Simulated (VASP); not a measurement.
# Si8O in VASP: a series of runs, part 2 of 2

VASP 6.6.1. The steps go on from the part before.

## 3. Single point, PBE+D3(BJ), collinear spin, ferromagnetic start

Input file INCAR:

```
SYSTEM = Si8O
PREC = Accurate
ENCUT = 520
EDIFF = 1E-7
ISMEAR = 0
SIGMA = 0.05
LREAL = .FALSE.
LASPH = .TRUE.
NELM = 150
ALGO = Normal
ISIF = 2
LWAVE = .FALSE.
LCHARG = .FALSE.
ISPIN = 2
MAGMOM = 0 0 0 0 0 0 0 0 2
LORBIT = 11
LDIPOL = .TRUE.
IDIPOL = 3
DIPOL = 0.5 0.5 0.313
GGA = PE
IVDW = 12
NBANDS = 33
```

Input file KPOINTS:

```
regular mesh
0
G
  7 4 1
  0 0 0
```

Input file POSCAR:

```
Si8O
1.0
    3.8155170162      0.0000000000      0.0000000000
    0.0000000000      6.3129357571      0.0000000000
    0.0000000000      0.0000000000     21.2318711493
Si O
8 1
Direct
    0.0000000000      0.9369021391      0.1883960190
    0.0000000000      0.5630978609      0.1883960190
    0.5000000000      0.4369021391      0.2402729770
    0.5000000000      0.0630978609      0.2402729770
    0.5000000000      0.9332664458      0.3446595289
    0.5000000000      0.5667335542      0.3446595289
    0.0000000000      0.4266292824      0.3877129383
    0.0000000000      0.0733707176      0.3877129383
    0.1666666667      0.9266292824      0.4913307488
```

Potentials or basis: VASP PAW PBE potentials, release 64 (Si, O).

Command:

```
cat potpaw_PBE.64/Si/POTCAR potpaw_PBE.64/O/POTCAR > POTCAR
mpirun -np 1 vasp_std > vasp.out
```

OUTCAR:

```text
SYSTEM = Si8O
   PREC = Accurate
   ENCUT = 520
   EDIFF = 1E-7
   ISMEAR = 0
   LREAL = .FALSE.
   LASPH = .TRUE.
   NELM = 150
   ISIF = 2
   ISPIN = 2
   LORBIT = 11
   GGA = PE
   IVDW = 12
 IVDW          = 12

 ion  position               nearest neighbor table
   1  0.000  0.937  0.188-   4 2.34   4 2.34   2 2.36
   2  0.000  0.563  0.188-   3 2.34   3 2.34   1 2.36
   3  0.500  0.437  0.240-   2 2.34   2 2.34   4 2.36   6 2.36
   4  0.500  0.063  0.240-   1 2.34   1 2.34   3 2.36   5 2.36
   5  0.500  0.933  0.345-   8 2.29   8 2.29   6 2.31   4 2.36
   6  0.500  0.567  0.345-   7 2.29   7 2.29   5 2.31   3 2.36
   7  0.000  0.427  0.388-   8 2.23   6 2.29   6 2.29
   8  0.000  0.073  0.388-   7 2.23   5 2.29   5 2.29   9 2.47
   9  0.167  0.927  0.491-   8 2.47

  LATTYP: Found a simple orthorhombic cell.
 ALAT       =     3.8155170162
 B/A-ratio  =     1.6545426820
 C/A-ratio  =     5.5646118361

  Lattice vectors:

 A1 = (   3.8155170162,   0.0000000000,   0.0000000000)
 A2 = (   0.0000000000,   6.3129357571,   0.0000000000)
 A3 = (   0.0000000000,   0.0000000000,  21.2318711493)

Analysis of symmetry for initial positions (statically):
=====================================================================
 Subroutine PRICEL returns:
 Original cell was already a primitive cell.

 Routine SETGRP: Setting up the symmetry group for a
 simple orthorhombic supercell.

 Subroutine GETGRP returns: Found  1 space group operations
 (whereof  1 operations were pure point group operations)
 out of a pool of  8 trial point group operations.

The static configuration has the point symmetry C_1 .

Analysis of symmetry for dynamics (positions and initial velocities):
=====================================================================
 Subroutine PRICEL returns:
 Original cell was already a primitive cell.

 Routine SETGRP: Setting up the symmetry group for a
 simple orthorhombic supercell.

 Subroutine GETGRP returns: Found  1 space group operations
 (whereof  1 operations were pure point group operations)
 out of a pool of  8 trial point group operations.

The dynamic configuration has the point symmetry C_1 .

Analysis of structural, dynamic, and magnetic symmetry:
=====================================================================
 Subroutine PRICEL returns:
 Original cell was already a primitive cell.

 Routine SETGRP: Setting up the symmetry group for a
 simple orthorhombic supercell.

 Subroutine GETGRP returns: Found  1 space group operations
 (whereof  1 operations were pure point group operations)
 out of a pool of  8 trial point group operations.

The overall configuration has the point symmetry C_1 .

 Subroutine INISYM returns: Found  1 space group operations
 (whereof  1 operations are pure point group operations),
 and found     1 'primitive' translations

----------------------------------------------------------------------------------------

                                     Primitive cell

  volume of cell :     511.4145

  direct lattice vectors                    reciprocal lattice vectors
     3.815517016  0.000000000  0.000000000     0.262087679  0.000000000  0.000000000
     0.000000000  6.312935757  0.000000000     0.000000000  0.158404907  0.000000000
     0.000000000  0.000000000 21.231871149     0.000000000  0.000000000  0.047099005

  length of vectors
     3.815517016  6.312935757 21.231871149     0.262087679  0.158404907  0.047099005

[... 108 lines left out ...]
   LORBIT       =     11    0 simple, 1 ext, 2 COOP (PROOUT), +10 PAW based schemes
   GGA     = PE    functional components
   LHFCALC =     F    Hartree Fock is set to
   AEXX    =    0.0000 exact exchange contribution
   IVDW    =    12    specifies the selected vdW correction
   LEPSILON=     F    determine dielectric tensor
   LRPA    =     F    only Hartree local field effects (RPA)
 spin polarized calculation
 Gauss-broadening in eV      SIGMA  =   0.05
  energy-cutoff  :      520.00
  volume of cell :      511.41
 maximum number of plane-waves:     13806
   NGX = 15   NGY = 23   NGZ = 79

 dipolmoment           0.000000      0.000000     -0.071141 electrons x Angstroem

 number of electron      38.0000000 magnetization       1.4116461

 dipolmoment           0.000000      0.000000      0.305631 electrons x Angstroem

 Free energy of the ion-electron system (eV)
  ---------------------------------------------------
  ext. energy  EPLUGINS =         0.00000000
  ---------------------------------------------------
  free energy    TOTEN  =       -42.92984544 eV

  energy without entropy =      -42.92685799  energy(sigma->0) =      -42.92835171

 E-fermi :  -2.1335     XC(G=0):  -3.8915

 val. band max:       -2.1408501665   @ k =   0.0000   0.5000   0.0000
 cond. band min:      -2.1284253576   @ k =   0.0000   0.2500   0.0000
 fundamental gap:      0.0124248089
 Fermi energy:        -2.1335433122

 spin component 1

 k-point     1 :       0.0000    0.0000    0.0000
  band No.  band energies     occupation
      1     -19.0280      1.00000
      2     -13.7886      1.00000
      3     -12.4496      1.00000
      4     -11.4117      1.00000
      5      -9.9988      1.00000
      6      -9.4163      1.00000
[... 499 lines left out ...]
     30       2.8179      0.00000
     31       3.0325      0.00000
 Fermi energy:        -2.1335433122

 spin component 2

 k-point     1 :       0.0000    0.0000    0.0000
  band No.  band energies     occupation
      1     -16.9283      1.00000
      2     -13.7544      1.00000
      3     -12.4292      1.00000
      4     -11.3885      1.00000
      5      -9.9803      1.00000
      6      -9.3701      1.00000
[... 499 lines left out ...]
     30       2.8657      0.00000
     31       3.0596      0.00000
 [bands above 31 left out]

------------------------ aborting loop because EDIFF is reached ----------------------------------------

 vacuum level on the upper side and lower side of the slab       (xc-potential included)         1.079        -1.144

 Edisp (eV)   -2.16626

 E8    (eV) :    -0.9303

  FORCE on cell =-STRESS in cart. coord.  units (eV):
  Direction    XX          YY          ZZ          XY          YZ          ZX
  --------------------------------------------------------------------------------------
  -------------------------------------------------------------------------------------
  Total       1.36921    -1.08604    -5.80000     0.60095     2.01014    -1.59705
  in kB       4.28951    -3.40237   -18.17043     1.88267     6.29743    -5.00328
  external pressure =       -5.76 kB  Pullay stress =        0.00 kB

 VOLUME and BASIS-vectors are now :
 -----------------------------------------------------------------------------
  energy-cutoff  :      520.00
  volume of cell :      511.41
      direct lattice vectors                 reciprocal lattice vectors
     3.815517016  0.000000000  0.000000000     0.262087679  0.000000000  0.000000000
     0.000000000  6.312935757  0.000000000     0.000000000  0.158404907  0.000000000
     0.000000000  0.000000000 21.231871149     0.000000000  0.000000000  0.047099005

 POSITION                                       TOTAL-FORCE (eV/Angst)
 -----------------------------------------------------------------------------------
      0.00000      5.91460      4.00000         0.013397     -0.708815      0.582891
      0.00000      3.55480      4.00000         0.003895      0.716127      0.547755
      1.90776      2.75814      5.10144        -0.008016     -0.042102     -0.676664
      1.90776      0.39833      5.10144         0.043696     -0.002960     -0.575261
      1.90776      5.89165      7.31777        -0.042921     -0.127992     -0.222521
      1.90776      3.57775      7.31777        -0.004361     -0.001525      0.087839
      0.00000      2.69328      8.23187         0.020537      0.760320      0.180619
      0.00000      0.46318      8.23187         0.635588     -1.403135      2.357702
      0.63592      5.84975     10.43187        -0.661816      0.810082     -2.282362
 -----------------------------------------------------------------------------------
    total drift:                               -0.000014     -0.000186      0.000135

  FREE ENERGIE OF THE ION-ELECTRON SYSTEM (eV)
  ---------------------------------------------------
  free  energy   TOTEN  =       -45.0961101907 eV

  energy  without entropy=      -45.0931227379  energy(sigma->0) =      -45.09461646

 vacuum level on the upper side and lower side of the slab         4.934         2.646

 total charge

# of ion       s       p       d       tot
------------------------------------------
    1        0.791   0.853   0.000   1.643
    2        0.792   0.849   0.000   1.641
    3        0.764   0.903   0.000   1.667
    4        0.758   0.914   0.000   1.672
    5        0.758   0.953   0.000   1.711
    6        0.758   0.944   0.000   1.702
    7        0.793   0.896   0.000   1.689
    8        0.770   0.867   0.000   1.637
    9        1.611   3.027   0.000   4.638
--------------------------------------------------
tot          7.793  10.206   0.000  17.999

 magnetization (x)

# of ion       s       p       d       tot
------------------------------------------
    1        0.000   0.012   0.000   0.012
    2       -0.006  -0.020   0.000  -0.026
    3        0.004   0.004   0.000   0.008
    4       -0.001  -0.001   0.000  -0.002
    5        0.001   0.007   0.000   0.008
    6       -0.001  -0.004   0.000  -0.005
    7        0.011   0.075   0.000   0.086
    8       -0.004  -0.025   0.000  -0.029
    9        0.010   0.960   0.000   0.970
--------------------------------------------------
tot          0.015   1.008   0.000   1.023
```

It took 37 min on 1 thread of AMD EPYC 9R45 (Zen 5), shared host; peak memory 0.85 GiB.

Results:

* Free energy: -45.0961 eV
* Largest force: 2.816 eV/Å
* Net moment: 1.41 μB per cell
* Site moments: Si +0.01, -0.03, -0.00, -0.01, +0.09 (each value once); O +0.97 μB
* Valence electrons inside the program's atomic spheres: Si 1.64, 1.67, 1.71, 1.70, 1.69 (each value once); O 4.64
* Dispersion energy per atom: -0.241 eV

Forces in eV/Å, atoms in the order of the input:
```
Si   0.013 -0.709  0.583
Si   0.004  0.716  0.548
Si  -0.008 -0.042 -0.677
Si   0.044 -0.003 -0.575
Si  -0.043 -0.128 -0.223
Si  -0.004 -0.002  0.088
Si   0.021  0.760  0.181
Si   0.636 -1.403  2.358
O   -0.662  0.810 -2.282
```
